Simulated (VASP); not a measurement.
**Ir: single point with r2SCAN**

Crystal: Ir.

```
CELL_PARAMETERS angstrom
0.00000 1.88571 1.88571
1.88571 0.00000 1.88571
1.88571 1.88571 0.00000
ATOMIC_POSITIONS crystal
Ir 0.00000 0.00000 0.00000
```

```
Program             : VASP 6.6.1
Task                : single point
Functional          : r2SCAN
Potentials or basis : VASP PAW PBE potentials, release 64 (Ir)
Cutoff              : 520 eV
k mesh              : 18 × 18 × 18
Occupations         : gaussian, width 0.1 eV
Spin                : no spin polarisation
```

```json
{"Pressure": "28.4 GPa", "Band gap on the k mesh": "zero (an odd number of electrons rules out a gap without spin polarisation)"}
```

Levels at points of the mesh, in eV from the Fermi level:
| k point | band 2 | band 3 | band 4 | band 5 | band 6 | band 7 |
| --- | --- | --- | --- | --- | --- | --- |
| (0.00, 0.00, 0.00) | -4.40 | -4.40 | -4.40 | -1.44 | -1.44 | 14.92 |
| (0.50, 0.00, 0.00) | -4.57 | -4.57 | -0.89 | 0.98 | 0.98 | 8.20 |
| (0.50, 0.50, 0.00) | -8.31 | 0.89 | 1.68 | 1.68 | 1.74 | 11.81 |

Wall time 120 s on 1 thread of Intel(R) Xeon(R) Platinum 8375C CPU @ 2.90GHz (Ice Lake), on a shared host, peak memory 0.15 GiB.

Caveat: the cell stands under pressure; the PAW data sets were made with another functional, which shifts forces and pressure a little; spin-orbit coupling is left out, which moves the levels of the heavy elements.
